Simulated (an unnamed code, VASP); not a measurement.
# GaP: VASP beside the unnamed code

File INCAR:

```
SYSTEM = GaP
PREC = Accurate ; ENCUT = 500
EDIFF = 1E-6 ; ISMEAR = 0
SIGMA = 0.01 ; LREAL = .False.
LASPH = .True. ; NELM = 120
ALGO = Normal ; ISIF = 2
LWAVE = .False. ; LCHARG = .True.
GGA = PE ; LELF = .True.
LVHAR = .True. ; NBANDS = 16
GGA_COMPAT = .False.
```

Contents of KPOINTS:

```
regular mesh
0
Gamma
  6 6 6
  0 0 0
```

File POSCAR:

```
GaP
1.0
    0.0000000000      2.7252500000      2.7252500000
    2.7252500000      0.0000000000      2.7252500000
    2.7252500000      2.7252500000      0.0000000000
Ga P
1 1
Direct
   -0.0183469406      0.0183469406     -0.0183469406
    0.2500000000      0.2500000000      0.2500000000
```

Input for the unnamed code:

```yaml
crystal:
  lattice:
    - [0.0, 2.72525, 2.72525]
    - [2.72525, 0.0, 2.72525]
    - [2.72525, 2.72525, 0.0]
  atoms:
    - { symbol: Ga, position: [-0.018346940647647008, 0.018346940647647008, -0.018346940647647008] }
    - { symbol: P, position: [0.25, 0.25, 0.25] }
basis:
  ecutwfc: 550.0
kpoints:
  mp_grid:
    grid: [6, 6, 6]
hamiltonian:
  xc: pbe
scf:
  max_iter: 50
  occupations:
    method: fixed
output:
  forces: true
```

Alike in both runs: task single point; functional PBE; k mesh 6 × 6 × 6; no spin polarisation.

|  | VASP | unnamed code |
| --- | --- | --- |
| version | VASP 6.6.1 | unnamed code |
| potentials or method | VASP PAW PBE potentials, release 64 (Ga_d, P), cutoff 500 eV | plane waves, PAW |
| occupations | gaussian, width 0.01 eV | fixed |
| valence electrons in the cell | 18 | 18 |

VASP gave:

```
rms of the force components (eV/Å) : 0.575
```

Question: Which values does the unnamed code return?

Answer: rms of the force components (eV/Å): 0.579.

Atom by atom the forces differ by 0.004 eV/Å (rms over components).
